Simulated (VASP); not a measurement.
Set up this calculation in VASP 6.6.1, as the native input.

```yaml
Task: relaxation of the atoms
Functional: PBE
Dispersion: D3(BJ)
Potentials_or_basis: VASP PAW PBE potentials, release 64 (S, W_sv)
Cutoff: 520 eV
k_mesh: 3 × 3 × 1
Occupations: gaussian, width 0.05 eV
Spin: no spin polarisation
Dipole_correction: yes
Atoms_held_fixed_from_0: "[0, 1, 2, 3]"
Further_INCAR_settings: ALGO = Normal; EDIFF = 1e-07; IBRION = 2; EDIFFG = -0.03; NSW = 90
```

The structure of WS2 lies in POSCAR:

```
WS2
1.0
    6.3144062686      0.0000000000      0.0000000000
   -3.1572031343      5.4684362384      0.0000000000
    0.0000000000      0.0000000000     19.1452666289
S W
8 4
Selective dynamics
Direct
    0.6666666667      0.3333333333      0.4178578525  F F F
    0.6666666667      0.8333333333      0.4178578525  F F F
    0.1666666667      0.3333333333      0.4178578525  F F F
    0.1666666667      0.8333333333      0.4178578525  F F F
    0.6666666667      0.3333333333      0.5821421475  T T T
    0.6666666667      0.8333333333      0.5821421475  T T T
    0.1666666667      0.3333333333      0.5821421475  T T T
    0.1666666667      0.8333333333      0.5821421475  T T T
    0.3333333333      0.1666666667      0.5000316756  T T T
    0.3333333333      0.6666666667      0.5000316756  T T T
    0.8333333333      0.1666666667      0.5000316756  T T T
    0.8333333333      0.6666666667      0.5000316756  T T T
```

These files were run (other wordings do the same):

INCAR

```
PREC     = Accurate       # precision mode
ENCUT    = 520            # plane-wave cutoff, eV
EDIFF    = 1E-7           # SCF threshold, eV
ISMEAR   = 0              # smearing method
SIGMA    = 0.05           # smearing width, eV
LREAL    = False          # projectors in reciprocal space
LASPH    = True           # aspherical terms in the spheres
NELM     = 80             # most SCF steps
ALGO     = Normal         # electronic algorithm
ISIF     = 2              # what is computed and relaxed
LWAVE    = False          # write WAVECAR
LCHARG   = False          # write CHGCAR
LDIPOL   = True         
IDIPOL   = 3            
DIPOL    = 0.5 0.5 0.500
GGA      = PE             # functional
IVDW     = 12             # dispersion correction
IBRION   = 2              # ionic algorithm
NSW      = 90             # ionic steps
EDIFFG   = -0.03          # ionic threshold
KPAR     = 2            
NCORE    = 2
```

KPOINTS

```
Automatic mesh
0
Gamma
  3 3 1
```

Potentials or basis: VASP PAW PBE potentials, release 64 (S, W_sv).

Launch:

```console
$ cat potpaw_PBE.64/S/POTCAR potpaw_PBE.64/W_sv/POTCAR > POTCAR
$ mpirun -np 4 vasp_std > vasp.out
```

It gave:

```yaml
Energy_gained_by_relaxing: 0.1 meV/atom
Ionic_steps: 4
Band_gap_on_the_k_mesh: 1.93 eV
Dispersion_energy_per_atom: -0.311 eV
```

Caveat: spin-orbit coupling is left out, which moves the levels of the heavy elements.

Wall time 2.7 min on 4 MPI ranks on Intel(R) Xeon(R) Platinum 8488C (Sapphire Rapids) (shared host), peak memory 0.49 GiB a rank.
